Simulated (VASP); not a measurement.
# Co (P6/mmm) in VASP: further runs, part 2 of 2

VASP 6.6.1. The steps go on from the part before.

### 4 Single point, LDA (volume scaled by 0.96)

INCAR

```
SYSTEM = Co
ALGO     = Normal         ! electronic algorithm
EDIFF    = 1E-6           ! SCF threshold, eV
ENCUT    = 520            ! plane-wave cutoff, eV
ISIF     = 2              ! what is computed and relaxed
ISMEAR   = -1             ! smearing method
LASPH    = .TRUE.         ! aspherical terms in the spheres
LCHARG   = .FALSE.        ! write CHGCAR
LREAL    = .FALSE.        ! projectors in reciprocal space
LWAVE    = .FALSE.        ! write WAVECAR
NBANDS   = 20             ! bands
NELM     = 80             ! most SCF steps
PREC     = Accurate       ! precision mode
SIGMA    = 0.1            ! smearing width, eV
```

KPOINTS

```
k-points
0
G
  11 11 15
  0 0 0
```

POSCAR

```
Co
1.0
    3.7649786110      0.0000000000      0.0000000000
   -1.8824893055      3.2605671218      0.0000000000
    0.0000000000      0.0000000000      2.3049006355
Co
3
Direct
    0.0000000000      0.0000000000      0.0000000000
    0.3333333333      0.6666666667      0.5000000000
    0.6666666667      0.3333333333      0.5000000000
```

Potentials or basis: VASP PAW LDA potentials, release 64 (Co).

Launch:

```console
cat potpaw_LDA.64/Co/POTCAR > POTCAR
mpirun -np 1 vasp_std > vasp.out
```

OUTCAR:

```text
SYSTEM = Co
   EDIFF = 1E-6
   ENCUT = 520
   ISIF = 2
   ISMEAR = -1
   LASPH = .TRUE.
   LREAL = .FALSE.
   NELM = 80
   PREC = Accurate

 ion  position               nearest neighbor table
   1  0.000  0.000  0.000-   2 2.46   3 2.46   2 2.46   3 2.46   2 2.46   2 2.46   3 2.46   3 2.46
                             3 2.46   3 2.46   2 2.46   2 2.46
   2  0.333  0.667  0.500-   3 2.17   3 2.17   3 2.17   1 2.46   1 2.46   1 2.46   1 2.46   1 2.46
                             1 2.46
   3  0.667  0.333  0.500-   2 2.17   2 2.17   2 2.17   1 2.46   1 2.46   1 2.46   1 2.46   1 2.46
                             1 2.46

  LATTYP: Found a hexagonal cell.
 ALAT       =     3.7649786110
 C/A-ratio  =     0.6121948817

  Lattice vectors:

 A1 = (   3.7649786110,   0.0000000000,   0.0000000000)
 A2 = (  -1.8824893055,   3.2605671218,   0.0000000000)
 A3 = (   0.0000000000,   0.0000000000,   2.3049006355)

Analysis of symmetry for initial positions (statically):
=====================================================================
 Subroutine PRICEL returns:
 Original cell was already a primitive cell.

 Routine SETGRP: Setting up the symmetry group for a
 hexagonal supercell.

[... 168 lines left out ...]
 E-fermi :  12.1453     XC(G=0): -14.5839

 val. band max:       12.1435855857   @ k =   0.3636   0.0909   0.1333
 cond. band min:      12.1470367697   @ k =   0.4545   0.0909   0.1333
 fundamental gap:      0.0034511840
 Fermi energy:        12.1453315991

 k-point     1 :       0.0000    0.0000    0.0000
  band No.  band energies     occupation
      1       2.4229      2.00000
      2       7.2466      2.00000
      3       8.7888      2.00000
      4       8.7888      2.00000
      5       8.7960      2.00000
      6       8.7960      2.00000
[... 541 lines left out ...]
     19      21.6084      0.00000
     20      23.3184      0.00000

 [... further k-points ...]

------------------------ aborting loop because EDIFF is reached ----------------------------------------

  FORCE on cell =-STRESS in cart. coord.  units (eV):
  Direction    XX          YY          ZZ          XY          YZ          ZX
  --------------------------------------------------------------------------------------
  -------------------------------------------------------------------------------------
  Total        2.1790303      2.1790303      2.1426242     -0.0000000     -0.0000000      0.0000000
  in kB      123.3860306    123.3860306    121.3245589     -0.0000000     -0.0000000      0.0000000
  external PRESSURE =     122.6988734 kB  Pullay stress =       0.0000000 kB

 VOLUME and BASIS-vectors are now :
 -----------------------------------------------------------------------------
  energy-cutoff  :      520.00
  volume of cell :       28.29
      direct lattice vectors                 reciprocal lattice vectors
     3.764978611  0.000000000  0.000000000     0.265605759  0.153347556  0.000000000
    -1.882489306  3.260567122  0.000000000     0.000000000  0.306695112  0.000000000
     0.000000000  0.000000000  2.304900636     0.000000000  0.000000000  0.433858182

 POSITION                                       TOTAL-FORCE (eV/Angst)
 -----------------------------------------------------------------------------------
      0.00000      0.00000      0.00000        -0.000000      0.000000      0.000000
     -0.00000      2.17371      1.15245        -0.000000      0.000000      0.000000
      1.88249      1.08686      1.15245         0.000000     -0.000000     -0.000000
 -----------------------------------------------------------------------------------
    total drift:                                0.000000      0.000000     -0.000000

  FREE ENERGIE OF THE ION-ELECTRON SYSTEM (eV)
  ---------------------------------------------------
  free  energy   TOTEN  =       -23.7295584539 eV

  energy  without entropy=      -23.4693841537  energy(sigma->0) =      -23.59947130
```

OSZICAR:

```text
N       E                     dE             d eps       ncg     rms          rms(c)
DAV:   1     0.159818676438E+03    0.15982E+03   -0.11826E+04  5296   0.183E+03
DAV:   2    -0.201151238824E+02   -0.17993E+03   -0.17150E+03  5120   0.325E+02
DAV:   3    -0.273497536459E+02   -0.72346E+01   -0.69184E+01  5476   0.939E+01
DAV:   4    -0.274637018272E+02   -0.11395E+00   -0.11388E+00  7080   0.103E+01
DAV:   5    -0.274661662395E+02   -0.24644E-02   -0.24643E-02  6328   0.137E+00    0.209E+01
DAV:   6    -0.261045698175E+02    0.13616E+01   -0.36194E+01  5564   0.962E+01    0.195E+01
DAV:   7    -0.315716059401E+02   -0.54670E+01   -0.55444E+01  5820   0.156E+02    0.343E+01
DAV:   8    -0.237503799667E+02    0.78212E+01   -0.25596E+01  6076   0.686E+01    0.271E+00
DAV:   9    -0.237501103600E+02    0.26961E-03   -0.57779E-01  5316   0.913E+00    0.143E+00
DAV:  10    -0.237306382753E+02    0.19472E-01   -0.31447E-02  6984   0.233E+00    0.489E-01
DAV:  11    -0.237295378496E+02    0.11004E-02   -0.52588E-03  6068   0.953E-01    0.268E-01
DAV:  12    -0.237296877043E+02   -0.14985E-03   -0.19148E-03  5780   0.729E-01    0.181E-01
DAV:  13    -0.237295699914E+02    0.11771E-03   -0.96337E-04  7584   0.466E-01    0.664E-02
DAV:  14    -0.237295589971E+02    0.10994E-04   -0.65644E-05  7732   0.112E-01    0.103E-02
DAV:  15    -0.237295584539E+02    0.54319E-06   -0.40944E-06  3588   0.302E-02
   1 F= -.23729558E+02 E0= -.23599471E+02  d E =-.260174E+00
```

stdout:

```text
POSCAR found type information on POSCAR Co
 POSCAR found :  1 types and       3 ions
 scaLAPACK will be used
 LDA part: xc-table for (Slater(with rela. corr.)+CA(PZ))
 , standard interpolation
 POSCAR, INCAR and KPOINTS ok, starting setup
 FFT: planning ... GRIDC
 FFT: planning ... GRID_SOFT
 FFT: planning ... GRID
 WAVECAR not read
 entering main loop
```

It took 76 s on 1 thread of Intel Xeon Platinum 8488C (Sapphire Rapids), shared host; peak memory 0.17 GiB.

Results:

```yaml
Free_energy: -23.7296 eV
Pressure: 12.3 GPa
```

Levels at points of the mesh, in eV from the Fermi level:
```csv
k point,band 11,band 12,band 13,band 14,band 15,band 16,band 17,band 18
"(0.00, 0.00, 0.00)",-1.14,-1.14,-1.11,-1.11,0.54,0.54,7.70,7.70
```

Caveat: the run has no spin polarisation.

### 5 The runs side by side

| cell | k mesh | cutoff (eV) | gap on the mesh (eV) | pressure (GPa) |
| --- | --- | --- | --- | --- |
| a = 3.963, b = 3.963, c = 2.426 Å, angles 90.0, 90.0, 120.0°, 3 atoms | 11 × 11 × 15 | 600 | none | -25.8 |
| a = 3.817, b = 3.817, c = 2.336 Å, angles 90.0, 90.0, 120.0°, 3 atoms | 9 × 9 × 13 | 520 | none | -0.7 |
| a = 3.765, b = 3.765, c = 2.305 Å, angles 90.0, 90.0, 120.0°, 3 atoms | 11 × 11 × 15 | 520 | none | 12.3 |

Alike in all rows: task single point; level LDA; potentials or basis VASP PAW LDA potentials, release 64 (Co); no spin polarisation; smearing fermi-dirac 0.1 eV.

Caveats: the run has no spin polarisation.

Absolute energies hang on the potentials; compare differences alone.
